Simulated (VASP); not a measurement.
# AlGaN2 (P-4m2) in VASP: further runs

AlGaN2 is run at these levels: LDA; tasks: relaxation of the atoms.

Everything below comes from runs of VASP 6.6.1. Logs are shortened: lines on timing, memory, paths and dates and some standing lists are left out, and cuts for length are marked.

### Step 1. The cell of the first run

It takes space group P-4m2 (No. 115, tetragonal). The conventional cell has a = 2.981 Å, b = 2.981 Å, c = 4.595 Å, α = 90.00°, β = 90.00°, γ = 90.00°. Al (site symmetry -4m2) has 4 N at 1.85 Å within 2.5 Å. Within 2.5 Å of Ga (site symmetry -4m2) lie 4 N at 1.91 Å. N (site symmetry 2mm) has 2 Al at 1.85 Å and 2 Ga at 1.91 Å within 2.5 Å.

### Step 2. Relaxation of the atoms, LDA (10.21 Å³/atom)

INCAR

```
ALGO = Normal ; EDIFF = 1E-7
EDIFFG = -0.01 ; ENCUT = 520
GGA = CA ; IBRION = 2
ISIF = 2 ; ISMEAR = 0
LASPH = True ; LCHARG = False
LREAL = False ; LWAVE = False
NELM = 100 ; NSW = 50
PREC = Accurate ; SIGMA = 0.05
```

KPOINTS

```
k-points
0
Gamma
  8 8 6
```

POSCAR

```
AlGaN2
1.0
    2.9813550299      0.0000000000      0.0000000000
    0.0000000000      2.9813550299      0.0000000000
    0.0000000000      0.0000000000      4.5951625075
Al Ga N
1 1 2
Direct
    0.5000000000      0.5000000000      0.5000000000
    0.0000000000      0.0000000000      0.0000000000
    0.5000000000      0.0000000000      0.7400738390
    0.0000000000      0.5000000000      0.2599261610
```

Potentials or basis: VASP PAW LDA potentials, release 64 (Al, Ga_d, N).

The run is started by

```sh
cat potpaw_LDA.64/Al/POTCAR potpaw_LDA.64/Ga_d/POTCAR potpaw_LDA.64/N/POTCAR > POTCAR
mpirun -np 1 vasp_std > vasp.out
```

OUTCAR:

```text
EDIFF = 1E-7
   EDIFFG = -0.01
   ENCUT = 520
   GGA = CA
   IBRION = 2
   ISIF = 2
   ISMEAR = 0
   LASPH = True
   LREAL = False
   NELM = 100
   NSW = 50
   PREC = Accurate

 ion  position               nearest neighbor table
   1  0.500  0.500  0.500-   3 1.85   4 1.85   3 1.85   4 1.85   2 3.12   2 3.12   2 3.12   2 3.12
                             2 3.12   2 3.12   2 3.12   2 3.12
   2  0.000  0.000  0.000-   3 1.91   4 1.91   4 1.91   3 1.91   1 3.12   1 3.12   1 3.12   1 3.12
                             1 3.12   1 3.12   1 3.12   1 3.12
   3  0.500  0.000  0.740-   1 1.85   1 1.85   2 1.91   2 1.91
   4  0.000  0.500  0.260-   1 1.85   1 1.85   2 1.91   2 1.91

  LATTYP: Found a simple tetragonal cell.
 ALAT       =     2.9813550299
 C/A-ratio  =     1.5413000000

  Lattice vectors:

 A1 = (   2.9813550299,   0.0000000000,   0.0000000000)
 A2 = (   0.0000000000,   2.9813550299,   0.0000000000)
 A3 = (   0.0000000000,   0.0000000000,   4.5951625075)

Analysis of symmetry for initial positions (statically):
=====================================================================
 Subroutine PRICEL returns:
 Original cell was already a primitive cell.

 Routine SETGRP: Setting up the symmetry group for a
 simple tetragonal supercell.

 Subroutine GETGRP returns: Found  8 space group operations
 (whereof  8 operations were pure point group operations)
 out of a pool of 16 trial point group operations.

The static configuration has the point symmetry D_2d.

Analysis of symmetry for dynamics (positions and initial velocities):
=====================================================================
 Subroutine PRICEL returns:
 Original cell was already a primitive cell.

 Routine SETGRP: Setting up the symmetry group for a
 simple tetragonal supercell.

 Subroutine GETGRP returns: Found  8 space group operations
 (whereof  8 operations were pure point group operations)
 out of a pool of 16 trial point group operations.

The dynamic configuration has the point symmetry D_2d.

 Subroutine INISYM returns: Found  8 space group operations
 (whereof  8 operations are pure point group operations),
 and found     1 'primitive' translations

----------------------------------------------------------------------------------------

                                     Primitive cell

  volume of cell :      40.8440

  direct lattice vectors                    reciprocal lattice vectors
     2.981355030  0.000000000  0.000000000     0.335417953  0.000000000  0.000000000
     0.000000000  2.981355030  0.000000000     0.000000000  0.335417953  0.000000000
     0.000000000  0.000000000  4.595162508     0.000000000  0.000000000  0.217620160

  length of vectors
     2.981355030  2.981355030  4.595162508     0.335417953  0.335417953  0.217620160

  position of ions in fractional coordinates (direct lattice)
     0.500000000  0.500000000  0.500000000
     0.000000000  0.000000000  0.000000000
     0.500000000  0.000000000  0.740073839
     0.000000000  0.500000000  0.259926161

  ion indices of the primitive-cell ions
   primitive index   ion index
                 1           1
                 2           2
                 3           3
                 4           4

----------------------------------------------------------------------------------------

 KPOINTS: k-points

Automatic generation of k-mesh.
 Grid dimensions read from file:
 generate k-points for:    8    8    6

 Generating k-lattice:

  Cartesian coordinates                     Fractional coordinates (reciprocal lattice)
     0.041927244  0.000000000  0.000000000     0.125000000  0.000000000  0.000000000
     0.000000000  0.041927244  0.000000000     0.000000000  0.125000000  0.000000000
     0.000000000  0.000000000  0.036270027     0.000000000  0.000000000  0.166666667

  Length of vectors
     0.041927244  0.041927244  0.036270027

  Shift w.r.t. Gamma in fractional coordinates (k-lattice)
     0.000000000  0.000000000  0.000000000

 Subroutine IBZKPT returns following result:
 ===========================================

 Found     60 irreducible k-points:

 Following reciprocal coordinates:
            Coordinates               Weight
  0.000000  0.000000  0.000000      1.000000
  0.125000  0.000000  0.000000      4.000000
  0.250000  0.000000  0.000000      4.000000
  0.375000  0.000000  0.000000      4.000000
  0.500000  0.000000  0.000000      2.000000
  0.125000  0.125000  0.000000      4.000000
[... 16 lines left out ...]
  0.375000  0.125000  0.166667     16.000000
  0.500000  0.125000  0.166667      8.000000
 [... further k-points ...]
   k-points           NKPTS =     60   k-points in BZ     NKDIM =     60   number of bands    NBANDS=     17
   number of dos      NEDOS =    301   number of ions     NIONS =      4
   total plane-waves  NPLWV =  20736
   dimension x,y,z NGX =    24 NGY =   24 NGZ =   36
   dimension x,y,z NGXF=    48 NGYF=   48 NGZF=   72
   ions per type =               1   1   2
   NGX,Y,Z   is equivalent  to a cutoff of  13.38, 13.38, 13.02 a.u.
   NGXF,Y,Z  is equivalent  to a cutoff of  26.77, 26.77, 26.05 a.u.
 SYSTEM =  unknown system
   PREC   = accura    normal or accurate (medium, high low for compatibility)
   ISTART =      0    job   : 0-new  1-cont  2-samecut
   ICHARG =      2    charge: 1-file 2-atom 10-const
   ISPIN  =      1    spin polarized calculation?
   LNONCOLLINEAR =      F non collinear calculations
   LSORBIT =      F    spin-orbit coupling
   LASPH  =      T    aspherical Exc in radial PAW
   ENCUT  =  520.0 eV  38.22 Ry    6.18 a.u.   5.54  5.54  8.54*2*pi/ulx,y,z
   NELM   =    100;   NELMIN=  2; NELMDL= -5     # of ELM steps
   EDIFF  = 0.1E-06   stopping-criterion for ELM
   LREAL  =      F    real-space projection
   EDIFFG = -.1E-01   stopping-criterion for IOM
   NSW    =     50    number of steps for IOM
   IBRION =      2    ionic relax: 0-MD 1-quasi-New 2-CG
   NFREE  =      1    steps in history (QN), initial steepest desc. (CG)
   ISIF   =      2    stress and relaxation
   ISYM   =      2    0-nonsym 1-usesym 2-fastsym
   POTIM  = 0.5000    time-step for ionic-motion
   TEBEG  =    0.0;   TEEND  =   0.0 temperature during run
   PSTRESS=    0.0 pullay stress
   NELECT =      26.0000    total number of electrons
   NUPDOWN=      -1.0000    fix difference up-down
   EMIN   =  10.00;   EMAX   =-10.00  energy-range for DOS
   EFERMI =   0.00;   METHOD = LEGACY
   ISMEAR =     0;   SIGMA  =   0.05  broadening in eV -4-tet -1-fermi 0-gaus
   EFERMI_NEDOS =   21; number of points for ismear=-14 and -15
   IALGO  =     38    algorithm
   IMIX   =      4    mixing-type and parameters
     AMIX     =   0.40;   BMIX     =  1.00
     AMIX_MAG =   1.60;   BMIX_MAG =  1.00
  volume/ion in A,a.u.               =      10.21        68.91
  Fermi-wavevector in a.u.,A,eV,Ry     =   1.408283  2.661269 26.983894  1.983260
  Thomas-Fermi vector in A             =   2.530456
   LORBIT       =      0    0 simple, 1 ext, 2 COOP (PROOUT), +10 PAW based schemes
   GGA     = CA    functional components
   LHFCALC =     F    Hartree Fock is set to
   AEXX    =    0.0000 exact exchange contribution
   IVDW    =     0    specifies the selected vdW correction
   LEPSILON=     F    determine dielectric tensor
   LRPA    =     F    only Hartree local field effects (RPA)
 conjugate gradient relaxation of ions
 non-spin polarized calculation
 Gauss-broadening in eV      SIGMA  =   0.05
  energy-cutoff  :      520.00
  volume of cell :       40.84
 maximum number of plane-waves:      1125
 NGX is ok and might be reduce to    24
   NGX = 11   NGY = 11   NGZ = 17

--------------------------------------- Ionic step        1  -------------------------------------------

 number of electron      26.0000007 magnetization

 Free energy of the ion-electron system (eV)
  ---------------------------------------------------
  ext. energy  EPLUGINS =         0.00000000
  ---------------------------------------------------
  free energy    TOTEN  =       -30.15071749 eV

  energy without entropy =      -30.15071749  energy(sigma->0) =      -30.15071749

------------------------ aborting loop because EDIFF is reached ----------------------------------------

  FORCE on cell =-STRESS in cart. coord.  units (eV):
  Direction    XX          YY          ZZ          XY          YZ          ZX
  --------------------------------------------------------------------------------------
  -------------------------------------------------------------------------------------
  Total        3.7277280      3.7277280     -0.0477466      0.0000000      0.0000000     -0.0000000
  in kB      146.2266514    146.2266514     -1.8729432      0.0000000      0.0000000     -0.0000000
  external PRESSURE =      96.8601199 kB  Pullay stress =       0.0000000 kB
[... 61 lines left out ...]
  energy  without entropy=      -30.1510373479  energy(sigma->0) =      -30.15103735

--------------------------------------- Ionic step        3  -------------------------------------------

 number of electron      26.0000008 magnetization

 Free energy of the ion-electron system (eV)
  ---------------------------------------------------
  ext. energy  EPLUGINS =         0.00000000
  ---------------------------------------------------
  free energy    TOTEN  =       -30.15111728 eV

  energy without entropy =      -30.15111728  energy(sigma->0) =      -30.15111728

 E-fermi :   6.5076     XC(G=0): -12.0551

 val. band max:        6.2733181535   @ k =   0.0000   0.0000   0.0000
 cond. band min:       9.2168964429   @ k =   0.5000   0.5000   0.0000
 fundamental gap:      2.9435782894
 Fermi energy:         6.5075790564

 k-point     1 :       0.0000    0.0000    0.0000
  band No.  band energies     occupation
      1      -9.7529      2.00000
      2      -8.1844      2.00000
      3      -6.9773      2.00000
      4      -6.9773      2.00000
      5      -6.9483      2.00000
      6      -6.7602      2.00000
[... 9 lines left out ...]
     16      14.9271      0.00000
     17      17.7189      0.00000
[... 443 lines left out ...]
      1      -8.3897      2.00000
      2      -8.1838      2.00000
      3      -6.9744      2.00000
      4      -6.8975      2.00000
      5      -6.8923      2.00000
      6      -6.0704      2.00000
[... 9 lines left out ...]
     16      14.6465      0.00000
     17      15.4852      0.00000

 [... further k-points ...]

------------------------ aborting loop because EDIFF is reached ----------------------------------------

  FORCE on cell =-STRESS in cart. coord.  units (eV):
  Direction    XX          YY          ZZ          XY          YZ          ZX
  --------------------------------------------------------------------------------------
  -------------------------------------------------------------------------------------
  Total        3.7258894      3.7258894     -0.0324012      0.0000000      0.0000000     -0.0000000
  in kB      146.1545284    146.1545284     -1.2709919      0.0000000      0.0000000     -0.0000000
  external PRESSURE =      97.0126883 kB  Pullay stress =       0.0000000 kB
[... 19 lines left out ...]
  FREE ENERGIE OF THE ION-ELECTRON SYSTEM (eV)
  ---------------------------------------------------
  free  energy   TOTEN  =       -30.1511172804 eV

  energy  without entropy=      -30.1511172804  energy(sigma->0) =      -30.15111728

 reached required accuracy - stopping structural energy minimisation
```

Wall time 80 s (1 thread of Oxide Virtual Turin-like, shared host); peak memory 0.14 GiB.

What came out:

| Item | Value |
| --- | --- |
| Free energy | -30.1511 eV |
| Energy gained by relaxing | 0.1 meV/atom |
| Ionic steps | 3 |
| Pressure after relaxing | 9.7 GPa |
| Band gap on the k mesh | 2.94 eV (least direct gap 3.18 eV) |

Stress tensor (GPa, compression positive):
```
14.62  0.00  0.00
 0.00 14.62  0.00
 0.00  0.00 -0.13
```

The path:
```csv
step,energy change (eV),largest force (eV/Å),pressure (GPa)
1,0.0000,0.1095,9.69
2,-0.0003,0.0490,9.72
3,-0.0004,0.0002,9.70
```

Final structure:
```
CELL_PARAMETERS angstrom
2.98136 0.00000 0.00000
0.00000 2.98136 0.00000
0.00000 0.00000 4.59516
ATOMIC_POSITIONS crystal
Al 0.50000 0.50000 0.50000
Ga 0.00000 0.00000 0.00000
N 0.50000 0.00000 0.74087
N 0.00000 0.50000 0.25913
```

A k mesh can miss the band edges.

(Continued in part 2 of 2.)
